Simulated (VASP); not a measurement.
Wanted: the native input for a VASP 6.6.1 run.

- Task: single point
- Functional: PBEsol
- Potentials or basis: VASP PAW PBE potentials, release 64 (C, O)
- Cutoff: 520 eV
- k mesh: 2 × 6 × 4
- Occupations: gaussian, width 0.1 eV
- Spin: no spin polarisation
- Dipole correction: no
- Further INCAR settings: ALGO = Normal; EDIFF = 1e-06; NBANDS = 44

The structure of CO2 lies in POSCAR:

```
CO2
1.0
   11.0668975380      0.0000000000      0.0000000000
    0.0000000000      3.7334792228      0.0000000000
    0.0000000000      0.0000000000      5.5571059950
C O
4 8
Direct
    0.6275458851      0.0292961146      0.1027299775
    0.3724541149      0.9707038854      0.6027299775
    0.8724541149      0.5292961146      0.6027299775
    0.1275458851      0.4707038854      0.1027299775
    0.5451008668      0.1880266805      0.0268416226
    0.4548991332      0.8119733195      0.5268416226
    0.9548991332      0.6880266805      0.5268416226
    0.0451008668      0.3119733195      0.0268416226
    0.7100735702     -0.1292075763      0.1784273999
    0.2899264298      1.1292075763      0.6784273999
    0.7899264298      0.3707924237      0.6784273999
    0.2100735702      0.6292075763      0.1784273999
```

These files were run (other wordings do the same):

INCAR

```
SYSTEM = CO2
ALGO = Normal
EDIFF = 1E-6
ENCUT = 520
GGA = PS
ISIF = 2
ISMEAR = 0
LASPH = .True.
LCHARG = .False.
LREAL = .False.
LWAVE = .False.
NBANDS = 44
NELM = 80
PREC = Accurate
SIGMA = 0.1
```

KPOINTS

```
k-points
0
Gamma
  2 6 4
  0 0 0
```

Potentials or basis: VASP PAW PBE potentials, release 64 (C, O).

Run with:

```sh
$ cat potpaw_PBE.64/C/POTCAR potpaw_PBE.64/O/POTCAR > POTCAR
$ mpirun -np 1 vasp_std > vasp.out
```

Results of the run:

```
Pressure               : 1.4 GPa
Largest force          : 0.759 eV/Å
Band gap on the k mesh : 6.61 eV
```

Caveat: this functional lacks dispersion, which holds the molecules together, so the pressure and a relaxed volume are unreliable; the PAW data sets were made with another functional, which shifts forces and pressure a little.

It took 3.9 min on 1 thread of Intel(R) Xeon(R) Processor (Emerald Rapids), with other jobs on the host, peak memory 0.4 GiB.
